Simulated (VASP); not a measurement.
## Ta3AlN4: relaxation of cell and atoms with PBE

Ta3AlN4:

```
Ta Al N
1.0
     3.35731    0.00000    0.00000
     0.00000    4.74795    0.00000
     0.00000    0.00000    6.71462
Ta Al N
3 1 4
Direct
  0.00000 0.00000 0.00000
  0.50000 0.50000 0.25000
  0.50000 0.50000 0.75000
  0.00000 0.00000 0.50000
  0.00000 0.50000 0.00000
  0.50000 0.00000 0.25000
  0.00000 0.50000 0.50000
  0.50000 0.00000 0.75000
```

- Program: VASP 6.6.1
- Task: relaxation of cell and atoms
- Functional: PBE
- Potentials or basis: VASP PAW PBE potentials, release 64 (Ta_pv, Al, N)
- Cutoff: 600 eV
- k mesh: 6 × 4 × 4
- Occupations: gaussian, width 0.1 eV
- Spin: no spin polarisation
- Dipole correction: no
- Further INCAR settings: ALGO = Normal; EDIFF = 1e-06; IBRION = 2; EDIFFG = -0.04; NSW = 90; ISIF = 3

```json
{
  "Relaxed volume": "10.34 Å³/atom",
  "Relaxed cell": "a = 2.953 Å, b = 4.346 Å, c = 6.444 Å, α = 90.00°, β = 90.00°, γ = 90.00°",
  "Space group after relaxing (to 0.1 Å)": "Pmmm (No. 47)",
  "Pressure after relaxing": "-0.1 GPa",
  "Largest force after relaxing": "0.014 eV/Å",
  "Band gap on the k mesh": "zero (bands 28 and 29 overlap by 2.17 eV)"
}
```

Forces on the atoms (eV/Å):
```
Ta   0.000  0.000  0.000
Ta   0.000  0.000 -0.014
Ta   0.000  0.000  0.014
Al   0.000  0.000  0.000
N    0.000  0.000  0.000
N    0.000  0.000 -0.006
N    0.000  0.000  0.000
N    0.000  0.000  0.006
```

Stress tensor (GPa, compression positive):
```
-0.35  0.00  0.00
 0.00  0.06  0.00
 0.00  0.00 -0.12
```

Final structure:
```
Ta Al N
1.0
     2.95260    0.00000    0.00000
     0.00000    4.34616    0.00000
     0.00000    0.00000    6.44426
Ta Al N
3 1 4
Cartesian
  0.0000 0.0000 0.0000
  1.4763 2.1731 1.6114
  1.4763 2.1731 4.8329
  0.0000 0.0000 3.2221
  2.9526 2.1731 0.0000
  1.4763 0.0000 1.8433
  2.9526 2.1731 3.2221
  1.4763 0.0000 4.6009
```

Levels at points of the mesh, in eV from the Fermi level:
| k point | band 26 | band 27 | band 28 | band 29 | band 30 | band 31 |
| --- | --- | --- | --- | --- | --- | --- |
| (0.00, 0.00, 0.00) | -3.17 | -2.28 | -1.86 | -0.64 | 0.89 | 1.03 |
| (0.50, 0.00, 0.00) | -4.50 | -4.01 | 0.56 | 0.57 | 0.98 | 2.16 |
| (0.00, 0.50, 0.00) | -3.93 | -2.80 | 0.78 | 1.24 | 1.37 | 1.53 |
| (0.50, 0.50, 0.00) | -0.34 | -0.26 | 0.29 | 0.65 | 0.88 | 2.08 |
| (0.00, 0.00, 0.50) | -2.87 | -1.67 | -1.40 | -0.54 | -0.28 | 0.78 |
| (0.50, 0.00, 0.50) | -3.54 | -2.88 | -1.30 | -0.57 | 2.56 | 2.58 |
| (0.00, 0.50, 0.50) | -1.99 | -1.65 | -1.62 | 0.96 | 1.10 | 2.07 |
| (0.50, 0.50, 0.50) | -0.35 | 0.21 | 0.47 | 0.54 | 0.86 | 1.01 |

Wall time 14 min on 1 thread of Intel(R) Xeon(R) 6975P-C (Granite Rapids), with other jobs on the host, peak memory 0.34 GiB.

Caveat: the volume moved by over 15 % at a fixed basis, so the end points are rough; spin-orbit coupling is left out, which moves the levels of the heavy elements.
